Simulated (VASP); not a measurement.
Input of a VASP 6.6.1 run:

POSCAR

```
GaP
1.0
    0.0000000000      2.7811170000      2.7811170000
    2.7811170000      0.0000000000      2.7811170000
    2.7811170000      2.7811170000      0.0000000000
Ga P
1 1
Direct
    0.0000000000      0.0000000000      0.0000000000
    0.2500000000      0.2500000000      0.2500000000
```

Contents of INCAR.step1:

```
  PREC = Accurate
  ENCUT = 550
  ISMEAR = 1
  SIGMA = 0.05
  LREAL = False
  LASPH = True
  NELM = 120
  NBANDS = 16
  GGA = PE
  ALGO = Normal
  EDIFF = 1E-5
  LWAVE = True
  LCHARG = False
  GGA_COMPAT = False
```

Contents of INCAR.step2:

```
  PREC = Accurate
  ENCUT = 550
  EDIFF = 1E-6
  ISMEAR = 1
  SIGMA = 0.05
  LREAL = False
  LASPH = True
  NELM = 120
  ALGO = Normal
  ISIF = 2
  LWAVE = False
  LCHARG = False
  METAGGA = R2SCAN
  LMIXTAU = True
  NBANDS = 16
  ISTART = 1
  GGA_COMPAT = False
```

The input KPOINTS:

```
regular mesh
0
Gamma
  9 9 9
```

Potentials or basis: VASP PAW PBE potentials, release 64 (Ga_d, P).

Launch:

```console
$ cat potpaw_PBE.64/Ga_d/POTCAR potpaw_PBE.64/P/POTCAR > POTCAR
$ cp INCAR.step1 INCAR
$ mpirun -np 1 vasp_std > vasp.out
$ cp INCAR.step2 INCAR
$ mpirun -np 1 vasp_std > vasp.out
```

(1) Estimate the band gap on the k mesh.

(2) Estimate the pressure.

## Answers

(1) 1.81 eV.

(2) -4.7 GPa.

Caveat: the cell stands under tension; the PAW data sets were made with another functional, which shifts forces and pressure a little; an odd mesh through Γ misses points on the zone boundary, where band edges can lie.

Timing: the r2SCAN single point behind this (2 atoms in its input) took 96 s of wall time on one MPI rank of Intel Xeon 8481C. The host was shared with other jobs.
